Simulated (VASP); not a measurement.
Wanted: the native input for a VASP 6.6.1 run.

```yaml
Task: single point
Functional: PBE
Potentials_or_basis: VASP PAW PBE potentials, release 64 (C)
Cutoff: 600 eV
k_mesh: 12 × 12 × 12
Occupations: gaussian, width 0.02 eV
Spin: no spin polarisation
Dipole_correction: no
Further_INCAR_settings: ALGO = Normal; EDIFF = 1e-06; NBANDS = 11
```

The structure of C lies in POSCAR:

```
C
1.0
    0.0000000000      1.7857874753      1.7857874753
    1.7857874753      0.0000000000      1.7857874753
    1.7857874753      1.7857874753      0.0000000000
C
2
Direct
    0.0000000000      0.0000000000      0.0000000000
    0.2500000000      0.2500000000      0.2500000000
```

These files were run (other wordings do the same):

INCAR

```
SYSTEM = C
PREC = Accurate ; ENCUT = 600
EDIFF = 1E-6 ; ISMEAR = 0
SIGMA = 0.02 ; LREAL = .False.
LASPH = .True. ; NELM = 120
ALGO = Normal ; ISIF = 2
LWAVE = .False. ; LCHARG = .True.
GGA = PE ; LELF = .True.
LVHAR = .True. ; NBANDS = 11
GGA_COMPAT = .False.
```

KPOINTS

```
regular mesh
0
Gamma
  12 12 12
  0 0 0
```

Potentials or basis: VASP PAW PBE potentials, release 64 (C).

Command:

```bash
$ cat potpaw_PBE.64/C/POTCAR > POTCAR
$ mpirun -np 1 vasp_std > vasp.out
```

Results of the run:

- Pressure: 0.0 GPa
- Band gap on the k mesh: 4.14 eV (least direct gap 5.58 eV)

Wall time 8.5 s on 1 thread of Intel Xeon 8481C, on a shared host, peak memory 0.12 GiB.
